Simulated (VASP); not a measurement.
# LiNbO3 (R3c) in VASP: a series of runs, part 2 of 2

VASP 6.6.1. The steps go on from the part before.

### Step 3. Single point, PBE (11.77 Å³/atom)

Input file INCAR:

```
SYSTEM = LiNbO3
PREC     = Accurate       ! precision mode
ENCUT    = 520            ! plane-wave cutoff, eV
EDIFF    = 1E-6           ! SCF threshold, eV
ISMEAR   = 0              ! smearing method
SIGMA    = 0.05           ! smearing width, eV
LREAL    = .FALSE.        ! projectors in reciprocal space
LASPH    = .TRUE.         ! aspherical terms in the spheres
NELM     = 60             ! most SCF steps
ALGO     = Normal         ! electronic algorithm
ISIF     = 2              ! what is computed and relaxed
LWAVE    = .FALSE.        ! write WAVECAR
LCHARG   = .TRUE.         ! write CHGCAR
GGA      = PE             ! functional
LELF     = .TRUE.         ! ELF
LVHAR    = .TRUE.       
NBANDS   = 45             ! bands
```

Input file KPOINTS:

```
Automatic mesh
0
G
  6 6 6
  0 0 0
```

Input file POSCAR:

```
LiNbO3
1.0
    2.7345171027      1.5787741854      4.5438559190
   -2.7345171027      1.5787741854      4.5438559190
    0.0000000000     -3.1575483707      4.5438559190
Li Nb O
2 2 6
Direct
    0.2815913687      0.2815913687      0.2815913687
    0.7815913687      0.7815913687      0.7815913687
    0.0004900497      0.0004900497      0.0004900497
    0.5004900497      0.5004900497      0.5004900497
    0.1104619503      0.3580262714      0.7211003599
    0.7211003599      0.1104619503      0.3580262714
    0.3580262714      0.7211003599      0.1104619503
    0.2211003599      0.8580262714      0.6104619503
    0.8580262714      0.6104619503      0.2211003599
    0.6104619503      0.2211003599      0.8580262714
```

Potentials or basis: VASP PAW PBE potentials, release 64 (Li_sv, Nb_sv, O).

On the command line:

```bash
$ cat potpaw_PBE.64/Li_sv/POTCAR potpaw_PBE.64/Nb_sv/POTCAR potpaw_PBE.64/O/POTCAR > POTCAR
$ mpirun -np 1 vasp_std > vasp.out
```

OUTCAR:

```text
SYSTEM = LiNbO3
   PREC = Accurate
   ENCUT = 520
   EDIFF = 1E-6
   ISMEAR = 0
   LREAL = .FALSE.
   LASPH = .TRUE.
   NELM = 60
   ISIF = 2
   GGA = PE

 ion  position               nearest neighbor table
   1  0.282  0.282  0.282-   9 2.18  10 2.18   8 2.18
   2  0.782  0.782  0.782-   5 2.18   6 2.18   7 2.18
   3  0.000  0.000  0.000-   7 1.95   6 1.95   5 1.95  10 2.20   8 2.20   9 2.20
   4  0.500  0.500  0.500-   8 1.95  10 1.95   9 1.95   6 2.20   7 2.20   5 2.20
   5  0.110  0.358  0.721-   3 1.95   2 2.18   4 2.20
   6  0.721  0.110  0.358-   3 1.95   2 2.18   4 2.20
   7  0.358  0.721  0.110-   3 1.95   2 2.18   4 2.20
   8  0.221  0.858  0.610-   4 1.95   1 2.18   3 2.20
   9  0.858  0.610  0.221-   4 1.95   1 2.18   3 2.20
  10  0.610  0.221  0.858-   4 1.95   1 2.18   3 2.20

  LATTYP: Found a trigonal (rhomboedric) cell.
 ALAT       =     5.5332394062
 COS(alpha) =     0.5115362254

  Lattice vectors:

 A1 = (   2.7345171027,   1.5787741854,   4.5438559190)
 A2 = (  -2.7345171027,   1.5787741854,   4.5438559190)
[... 198 lines left out ...]
 cond. band min:       5.7856895199   @ k =   0.5000   0.3333   0.0000
 fundamental gap:      3.0789446497
 Fermi energy:         3.0529730261

 k-point     1 :       0.0000    0.0000    0.0000
  band No.  band energies     occupation
      1     -51.9532      2.00000
      2     -51.9445      2.00000
      3     -40.2199      2.00000
      4     -40.2184      2.00000
      5     -28.0595      2.00000
      6     -28.0595      2.00000
[... 1141 lines left out ...]
     44      11.1428      0.00000
     45      12.2970      0.00000

 [... further k-points ...]
[... 5 lines left out ...]
  --------------------------------------------------------------------------------------
  -------------------------------------------------------------------------------------
  Total      -14.3002045    -14.3002045     -3.6271026      0.0000000     -0.0000000      0.0000000
  in kB     -194.6598425   -194.6598425    -49.3735054      0.0000000     -0.0000000      0.0000000
  external PRESSURE =    -146.2310635 kB  Pullay stress =       0.0000000 kB

 VOLUME and BASIS-vectors are now :
 -----------------------------------------------------------------------------
  energy-cutoff  :      520.00
  volume of cell :      117.70
      direct lattice vectors                 reciprocal lattice vectors
     2.734517103  1.578774185  4.543855919     0.182847640  0.105567134  0.073359134
    -2.734517103  1.578774185  4.543855919    -0.182847640  0.105567134  0.073359134
     0.000000000 -3.157548371  4.543855919     0.000000000 -0.211134269  0.073359134

 POSITION                                       TOTAL-FORCE (eV/Angst)
 -----------------------------------------------------------------------------------
      0.00000      0.00000      3.83853        -0.000000     -0.000000     -0.106580
      0.00000      0.00000     10.65432        -0.000000     -0.000000     -0.106580
      0.00000      0.00000      0.00668        -0.000000      0.000000      0.699943
      0.00000      0.00000      6.82246        -0.000000      0.000000      0.699943
     -0.67697     -1.53727      5.40532         0.801778     -0.707776     -0.197788
      1.66980      0.18236      5.40532         0.212063      1.048248     -0.197788
     -0.99283      1.35491      5.40532        -1.013841     -0.340472     -0.197788
     -1.74168     -0.22387      7.67725         1.013841     -0.340472     -0.197788
      0.67697      1.62028      7.67725        -0.801778     -0.707776     -0.197788
      1.06472     -1.39641      7.67725        -0.212063      1.048248     -0.197788
 -----------------------------------------------------------------------------------
    total drift:                               -0.000000      0.000002      0.001264

  FREE ENERGIE OF THE ION-ELECTRON SYSTEM (eV)
  ---------------------------------------------------
  free  energy   TOTEN  =       -79.3363046060 eV

  energy  without entropy=      -79.3363046060  energy(sigma->0) =      -79.33630461
```

OSZICAR:

```text
N       E                     dE             d eps       ncg     rms          rms(c)
DAV:   1     0.704323878345E+03    0.70432E+03   -0.36419E+04  2880   0.157E+03
DAV:   2    -0.325578065929E+02   -0.73688E+03   -0.71335E+03  3745   0.530E+02
DAV:   3    -0.929415375520E+02   -0.60384E+02   -0.59828E+02  4152   0.141E+02
DAV:   4    -0.982376420126E+02   -0.52961E+01   -0.52789E+01  5184   0.394E+01
DAV:   5    -0.985506959409E+02   -0.31305E+00   -0.31292E+00  4342   0.627E+00    0.260E+01
DAV:   6    -0.798891207548E+02    0.18662E+02   -0.87404E+01  3944   0.524E+01    0.107E+01
DAV:   7    -0.793999011300E+02    0.48922E+00   -0.10330E+01  4432   0.184E+01    0.497E+00
DAV:   8    -0.793735349087E+02    0.26366E-01   -0.13219E+00  4744   0.806E+00    0.258E+00
DAV:   9    -0.793325132893E+02    0.41022E-01   -0.31044E-01  4139   0.410E+00    0.112E+00
DAV:  10    -0.793378266676E+02   -0.53134E-02   -0.62170E-02  4008   0.188E+00    0.313E-01
DAV:  11    -0.793361039222E+02    0.17227E-02   -0.60334E-03  4329   0.609E-01    0.463E-02
DAV:  12    -0.793363467301E+02   -0.24281E-03   -0.71696E-04  4104   0.158E-01    0.558E-02
DAV:  13    -0.793363151655E+02    0.31565E-04   -0.39604E-04  4459   0.139E-01    0.340E-02
DAV:  14    -0.793363052070E+02    0.99586E-05   -0.30716E-05  4608   0.425E-02    0.139E-02
DAV:  15    -0.793363046060E+02    0.60102E-06   -0.69780E-06  3390   0.146E-02
   1 F= -.79336305E+02 E0= -.79336305E+02  d E =-.786707E-24
```

stdout:

```text
POSCAR found type information on POSCAR LiNbO
 POSCAR found :  3 types and      10 ions
 scaLAPACK will be used
 LDA part: xc-table for (Slater+PW92), standard interpolation
 POSCAR, INCAR and KPOINTS ok, starting setup
 FFT: planning ... GRIDC
 FFT: planning ... GRID_SOFT
 FFT: planning ... GRID
 WAVECAR not read
 entering main loop
```

It took 2 min on 1 thread of Intel Xeon 6975P-C (Granite Rapids), shared host; peak memory 0.33 GiB.

Results:

- Free energy: -79.3363 eV
- Largest force: 1.088 eV/Å
- Band gap on the k mesh: 3.08 eV (least direct gap 3.15 eV)

Forces on the atoms (eV/Å):
```
Li   0.000  0.000 -0.107
Li   0.000  0.000 -0.107
Nb   0.000  0.000  0.700
Nb   0.000  0.000  0.700
O    0.802 -0.708 -0.198
O    0.212  1.048 -0.198
O   -1.014 -0.340 -0.198
O    1.014 -0.340 -0.198
O   -0.802 -0.708 -0.198
O   -0.212  1.048 -0.198
```

Caveat: the cutoff is under 1.25 times the usual one of these potentials, so pressure, stress and relaxed cells hold a basis-set (Pulay) error; forces of over 1 eV/Å act on the atoms, so gaps and moduli don't describe the material at rest.
